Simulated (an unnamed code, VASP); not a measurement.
# TiC: VASP beside the unnamed code

```
Ti C
1.0
     0.00000    2.16646    2.16646
     2.16646    0.00000    2.16646
     2.16646    2.16646    0.00000
Ti C
1 1
Direct
  0.99204 0.99585 0.01853
  0.50796 0.50415 0.48147
```

Change from the starting cell: all atoms moved at random, sigma 0.05 Å a component.

Alike in both runs: task single point; functional PBE; k mesh 14 × 14 × 14; occupations gaussian, width 0.15 eV; no spin polarisation.

|  | VASP | unnamed code |
| --- | --- | --- |
| version | VASP 6.6.1 | unnamed code |
| potentials or method | VASP PAW PBE potentials, release 64 (Ti_sv, C) | scalar-relativistic, plane waves, PAW |
| plane-wave cutoff (eV) | 520 | 420 |
| valence electrons in the cell | 16 | 16 |

|  | VASP | unnamed code | unnamed code less VASP |
| --- | --- | --- | --- |
| gap on the k mesh at the Fermi level (eV) | none | none | - |
| pressure (GPa) | 1.2 | 1.0 | -0.19 |
| traceless stress, the component that is largest in VASP (GPa) | 0.66 | 0.66 | -0.003 |
| rms of the force components (eV/Å) | 0.473 | 0.471 | -0.0021 |

Atom by atom the forces differ by 0.002 eV/Å (rms over components). A gap of «none» marks a metal or a gap that the smearing closes.

How long it took:

|  | VASP | unnamed code |
| --- | --- | --- |
| wall time | not given | 22 s |
| run on | 1 core | 1 thread |
| processor | AMD EPYC 7R43 (Zen 3) | Intel Xeon Platinum 8488C (Sapphire Rapids) |
| launch command | `mpirun -np 1 vasp_std > vasp.out` | `dft run input.yaml --threads 1 --pin off --max-ram 2560MiB --backend cpu --events-out ev --progress --plain --runs-dir out` |

Each run was timed once on a shared host, so it is rough. A run may also have computed things that aren't shown. The unnamed code was a development build. These times show the scale of the cost.
